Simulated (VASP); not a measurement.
# Mg15CO16 (a cell with a defect) in VASP: further runs, part 2 of 2

VASP 6.6.1. The steps go on from the part before.

## 3. Single point, PBE

Contents of INCAR:

```
SYSTEM = Mg15CO16
PREC = Accurate
ENCUT = 520
EDIFF = 1E-6
ISMEAR = -1
SIGMA = 0.01
LREAL = Auto
LASPH = .TRUE.
NELM = 120
ALGO = Normal
ISIF = 2
LWAVE = .FALSE.
LCHARG = .FALSE.
GGA = PE
NBANDS = 87
GGA_COMPAT = .FALSE.
```

Contents of KPOINTS:

```
Automatic mesh
0
Gamma
  1 1 1
  0.25 0.25 0.25
```

Contents of POSCAR:

```
Mg15CO16
1.0
   -4.2543812303      4.2543812303      4.2543812303
    4.2543812303     -4.2543812303      4.2543812303
    4.2543812303      4.2543812303     -4.2543812303
Mg C O
15 1 16
Direct
   -0.0108607504     -0.0002999072      0.0092882339
   -0.0127614893      0.2534763576      0.7406841022
    0.0131511758      0.4996129355      0.4851870539
    0.0079673234      0.7441196861      0.2521216116
    0.2489567346     -0.0010559350      0.7487213615
    0.2462171670      0.2551087968      0.4903656430
    0.2333820081      0.7457605392     -0.0131748433
    0.4890491100     -0.0004756987      0.5091987813
    0.5115185632      0.2534673333      0.2649555577
    0.5130671323      0.4996167525     -0.0147282326
    0.4907208552      0.7441233759      0.7348733013
    0.7496304747      0.0002874760      0.2493969720
    0.7634676122      0.2551105658      0.0076175651
    0.7492804661      0.4996116206      0.7490571799
    0.7576756015      0.7457690195      0.5111120184
    0.2982719779      0.4996260686      0.2001043818
   -0.0081661045     -0.0003759137      0.5065212417
   -0.0218781234      0.2269328891      0.2475380361
   -0.0192390064      0.4996175612     -0.0237034731
    0.0045799858      0.7669221733      0.7610729945
    0.2486643806     -0.0003838893      0.2496800944
    0.2727254039      0.3092850982      0.0352883845
    0.2462430262      0.4996193207      0.7441507939
    0.2508002516      0.7723016924      0.5202242572
    0.4918286885     -0.0003853575      0.0065159006
    0.4941815749      0.2480661598      0.7526158193
    0.5220467736      0.4996180931      0.5175765470
    0.4630635285      0.6899646190      0.2256283652
    0.7486621923     -0.0003823206      0.7496779518
    0.7372771155      0.2323171928      0.4937665062
    0.7541907218      0.4996196433      0.2520989336
    0.7457294056      0.7511670956      0.0041675296
```

Potentials or basis: VASP PAW PBE potentials, release 64 (Mg, C, O).

The run is started by

```bash
$ cat potpaw_PBE.64/Mg/POTCAR potpaw_PBE.64/C/POTCAR potpaw_PBE.64/O/POTCAR > POTCAR
$ mpirun -np 1 vasp_std > vasp.out
```

OUTCAR:

```text
SYSTEM = Mg15CO16
   PREC = Accurate
   ENCUT = 520
   EDIFF = 1E-6
   ISMEAR = -1
   LREAL = Auto
   LASPH = .TRUE.
   NELM = 120
   ISIF = 2
   GGA = PE

 ion  position               nearest neighbor table
   1  0.989  1.000  0.009-  18 2.03  32 2.07  20 2.12  21 2.13  29 2.13  22 2.42  12 2.89   6 2.90
                            13 2.90  15 3.00   7 3.00   4 3.00  11 3.00  14 3.01   5 3.13   9 3.14
   2  0.987  0.253  0.741-  30 2.03  19 2.08  17 2.10  23 2.14  29 2.14  22 2.26  16 2.82  14 2.91
                            12 2.96  13 2.96   7 2.96   8 3.00   3 3.03  15 3.06   6 3.06   5 3.11
   3  0.013  0.500  0.485-  18 2.04  24 2.04  23 2.10  31 2.10  30 2.35  20 2.35  13 2.87  11 2.87
                             6 2.87   4 2.87  12 3.01   5 3.01  15 3.03   9 3.03   2 3.03   7 3.03
   4  0.008  0.744  0.252-  24 2.07  19 2.11  31 2.12  21 2.12  32 2.20  17 2.24   3 2.87   8 2.90
                            13 2.94   7 2.96  10 2.98   5 2.99   1 3.00  14 3.03  15 3.06   6 3.08
   5  0.249  0.999  0.749-  24 1.94  20 2.08  26 2.09  25 2.13  17 2.13  22 2.45   8 2.89  15 2.96
                             7 2.96  11 2.99   4 2.99   3 3.01  10 3.02  13 3.10   6 3.10   9 3.11
   6  0.246  0.255  0.490-  18 2.07  27 2.11  23 2.12  21 2.12  26 2.20  17 2.24   3 2.87   1 2.90
                            11 2.94   9 2.96  10 2.98  12 2.99   8 3.00  14 3.03   2 3.06   4 3.08
   7  0.233  0.746  0.987-  20 2.03  19 2.08  25 2.10  23 2.14  21 2.14  28 2.26  16 2.82  14 2.91
                             5 2.96   4 2.96   2 2.96   1 3.00   3 3.03   9 3.06  11 3.06  12 3.11
   8  0.489  1.000  0.509-  24 2.03  26 2.07  30 2.12  21 2.13  29 2.13  28 2.42   5 2.89  11 2.90
                             4 2.90   9 3.00   2 3.00   6 3.00  13 3.00  14 3.01  12 3.13   7 3.14
   9  0.512  0.253  0.265-  30 2.03  27 2.08  25 2.10  31 2.14  21 2.14  22 2.26  16 2.82  14 2.91
                            12 2.96   6 2.96  15 2.96   8 3.00   3 3.03   7 3.06  13 3.06   5 3.11
  10  0.513  0.500  0.985-  32 1.99  26 1.99  22 2.09  28 2.09  23 2.17  31 2.17  16 2.58  14 2.84
                             4 2.98  11 2.98   6 2.98  13 2.98  12 3.02   5 3.02   2 3.17   7 3.17
  11  0.491  0.744  0.735-  24 2.07  27 2.11  23 2.12  29 2.12  32 2.20  25 2.24   3 2.87   8 2.90
                             6 2.94  15 2.96  10 2.98   5 2.99   1 3.00  14 3.03   7 3.06  13 3.08
  12  0.750  0.000  0.249-  18 1.94  30 2.08  32 2.09  17 2.13  25 2.13  28 2.45   1 2.89   2 2.96
                             9 2.96   6 2.99  13 2.99   3 3.01  10 3.02   4 3.10  11 3.10  15 3.11
  13  0.763  0.255  0.008-  18 2.07  19 2.11  31 2.12  29 2.12  26 2.20  25 2.24   3 2.87   1 2.90
                             4 2.94   2 2.96  10 2.98  12 2.99   8 3.00  14 3.03   9 3.06  11 3.08
  14  0.749  0.500  0.749-  19 1.95  27 1.95  26 2.17  32 2.17  30 2.17  20 2.17  10 2.84   2 2.91
[... 234 lines left out ...]
  ext. energy  EPLUGINS =         0.00000000
  ---------------------------------------------------
  free energy    TOTEN  =      -188.98036465 eV

  energy without entropy =     -188.98036465  energy(sigma->0) =     -188.98036465

 E-fermi :   5.2346     XC(G=0): -10.8832

 val. band max:        4.9479682471   @ k =   0.2500   0.2500   0.2500
 cond. band min:       7.3582175426   @ k =   0.2500   0.2500   0.2500
 fundamental gap:      2.4102492955
 Fermi energy:         5.2346101014

 k-point     1 :       0.2500    0.2500    0.2500
  band No.  band energies     occupation
      1     -17.5303      2.00000
      2     -15.4405      2.00000
      3     -13.6836      2.00000
      4     -13.5899      2.00000
      5     -13.5621      2.00000
      6     -13.2890      2.00000
[... 69 lines left out ...]
     76      12.3456      0.00000
     77      12.4492      0.00000
 [bands above 77 left out]

------------------------ aborting loop because EDIFF is reached ----------------------------------------

  FORCE on cell =-STRESS in cart. coord.  units (eV):
  Direction    XX          YY          ZZ          XY          YZ          ZX
  --------------------------------------------------------------------------------------
  -------------------------------------------------------------------------------------
  Total        3.0084591      9.1992151      3.0138717     -0.0017064      0.0017189     -3.5538160
  in kB       15.6489606     47.8511248     15.6771151     -0.0088759      0.0089409    -18.4857175
  external PRESSURE =      26.3924002 kB  Pullay stress =       0.0000000 kB

 VOLUME and BASIS-vectors are now :
 -----------------------------------------------------------------------------
  energy-cutoff  :      520.00
  volume of cell :      308.01
      direct lattice vectors                 reciprocal lattice vectors
    -4.254381230  4.254381230  4.254381230     0.000000000  0.117525904  0.117525904
     4.254381230 -4.254381230  4.254381230     0.117525904  0.000000000  0.117525904
     4.254381230  4.254381230 -4.254381230     0.117525904  0.117525904  0.000000000

 POSITION                                       TOTAL-FORCE (eV/Angst)
 -----------------------------------------------------------------------------------
      0.08445     -0.00541      8.42177         0.007975     -0.000266     -0.008094
      0.02945      6.27286      2.12732         0.001359     -0.005566     -0.001720
      4.13376     -0.00542      0.11732        -0.006538     -0.000620      0.006828
      4.20449     -2.05925      2.12704        -0.000981      0.005197     -0.000307
      6.37608     -0.00539      2.12370        -0.005323      0.000621      0.002071
      2.12403      2.04837      0.04663         0.000822     -0.005315      0.000724
[... 24 lines left out ...]
     -0.01052      2.15557      4.26166         0.005217     -0.009680     -0.005391
      0.04086     -0.00540      6.35064        -0.002555      0.000040     -0.003099
 -----------------------------------------------------------------------------------
    total drift:                               -0.005603      0.015651      0.010894

  FREE ENERGIE OF THE ION-ELECTRON SYSTEM (eV)
  ---------------------------------------------------
  free  energy   TOTEN  =      -188.9803646468 eV

  energy  without entropy=     -188.9803646468  energy(sigma->0) =     -188.98036465
```

Run time: 2.1 min. Hardware: 1 thread of Intel Xeon (Emerald Rapids), shared host; peak memory 0.41 GiB.

Results:

| Item | Value |
| --- | --- |
| Free energy | -188.9804 eV |
| Pressure | 2.6 GPa |
| Largest force | 0.254 eV/Å |
| Band gap on the k mesh | 2.41 eV |

Forces on the atoms (eV/Å):
```
Mg   0.008  0.000 -0.008
Mg   0.001 -0.006 -0.002
Mg  -0.007 -0.001  0.007
Mg  -0.001  0.005  0.000
Mg  -0.005  0.001  0.002
Mg   0.001 -0.005  0.001
Mg   0.002 -0.006 -0.002
Mg   0.008  0.000 -0.007
Mg   0.001  0.005 -0.002
Mg  -0.002 -0.001  0.002
Mg  -0.001 -0.006 -0.001
Mg  -0.001  0.001  0.006
Mg   0.000  0.005  0.000
Mg   0.002  0.002  0.000
Mg   0.002  0.005 -0.002
C    0.179 -0.001 -0.180
O    0.008 -0.001 -0.006
O   -0.005  0.000  0.009
O   -0.001  0.010  0.001
O    0.004  0.001 -0.002
O   -0.005  0.001  0.006
O   -0.212  0.001 -0.022
O    0.005  0.009 -0.006
O   -0.009  0.000  0.003
O    0.008 -0.001 -0.005
O    0.003  0.000  0.001
O   -0.002 -0.008  0.002
O    0.023  0.000  0.212
O   -0.006  0.002  0.006
O    0.001 -0.001 -0.004
O    0.005 -0.010 -0.005
O   -0.003  0.000 -0.003
```

Caveat: the k points lie up to 1.04 Å⁻¹ apart.
